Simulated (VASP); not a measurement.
## KCmO2: single point with PBE+U

The system is KCmO2.

```xyz
4
Lattice="1.8680 1.0785 6.6773 -1.8680 1.0785 6.6773 0.0000 -2.1570 6.6773" Properties=species:S:1:pos:R:3 pbc="T T T"
K     0.0000    0.0000   10.0159
Cm    0.0000    0.0000    0.0000
O     0.0000    0.0000    5.4765
O     0.0000    0.0000   14.5553
```

| Quantity | Value |
| --- | --- |
| Program | VASP 6.6.1 |
| Task | single point |
| Functional | PBE |
| Potentials or basis | VASP PAW PBE potentials, release 64 (K_sv, Cm, O) |
| Cutoff | 520 eV |
| k mesh | 6 × 6 × 6 |
| Occupations | gaussian, width 0.05 eV |
| Spin | collinear spin |
| Starting moments | [0.0, 7.18, -0.02, -0.02] μB |
| Hubbard terms | Cm f U = 4.0 eV |

- Pressure: -6.4 GPa
- Largest force: 0.017 eV/Å
- Band gap on the k mesh: 1.75 eV
- Net moment: 7.00 μB per cell
- Site moments: K +0.00; Cm +6.85; O -0.04 μB
- Valence electrons inside the program's atomic spheres: K 7.57; Cm 16.12; O 4.94

Forces on the atoms (eV/Å):
```
K    0.000  0.000  0.000
Cm   0.000  0.000  0.000
O    0.000  0.000  0.017
O    0.000  0.000 -0.017
```

Stress tensor (GPa, compression positive):
```
-6.63  0.00  0.00
 0.00 -6.63  0.00
 0.00  0.00 -6.06
```

Levels at points of the mesh, in eV from the valence-band top:
Spin up:
```
           k point  band 21  band 22  band 23  band 24  band 25  band 26
(0.00, 0.00, 0.00)    -0.25     0.00     0.00     1.75     4.75     4.90
(0.50, 0.00, 0.00)    -1.38    -0.57    -0.47     3.57     4.65     5.12
(0.50, 0.50, 0.00)    -1.27    -0.42    -0.36     2.91     4.76     5.85
(0.50, 0.50, 0.50)    -0.72    -0.04    -0.04     3.17     3.43     5.05
```
Spin down:
| k point | band 13 | band 14 | band 15 | band 16 | band 17 | band 18 | band 19 | band 20 |
| --- | --- | --- | --- | --- | --- | --- | --- | --- |
| (0.00, 0.00, 0.00) | -2.26 | -1.23 | -0.97 | -0.97 | 2.07 | 4.67 | 5.05 | 5.14 |
| (0.50, 0.00, 0.00) | -1.56 | -1.39 | -1.28 | -1.03 | 4.25 | 4.46 | 4.80 | 4.93 |
| (0.50, 0.50, 0.00) | -1.65 | -1.26 | -1.09 | -0.98 | 3.49 | 4.82 | 4.94 | 4.95 |
| (0.50, 0.50, 0.50) | -2.23 | -1.76 | -1.01 | -1.01 | 3.30 | 3.80 | 4.68 | 5.11 |

Eigenvalues of the final occupation matrices:
| site | spin | trace | eigenvalues |
| --- | --- | --- | --- |
| site 2 f | 1 | 6.98 | 0.99 1.00 1.00 1.00 1.00 1.00 1.01 |
| site 2 f | 2 | 0.12 | 0.00 0.01 0.01 0.01 0.02 0.02 0.04 |

It took 10 min on 1 thread of Intel(R) Xeon(R) Platinum 8124M CPU @ 3.00GHz (Skylake/Cascade Lake), on a shared host, peak memory 0.63 GiB.

Caveat: the magnetic or orbital state may not be the lowest; the cell stands under tension; spin-orbit coupling is left out, which moves the levels of the heavy elements. A k mesh can miss the band edges.
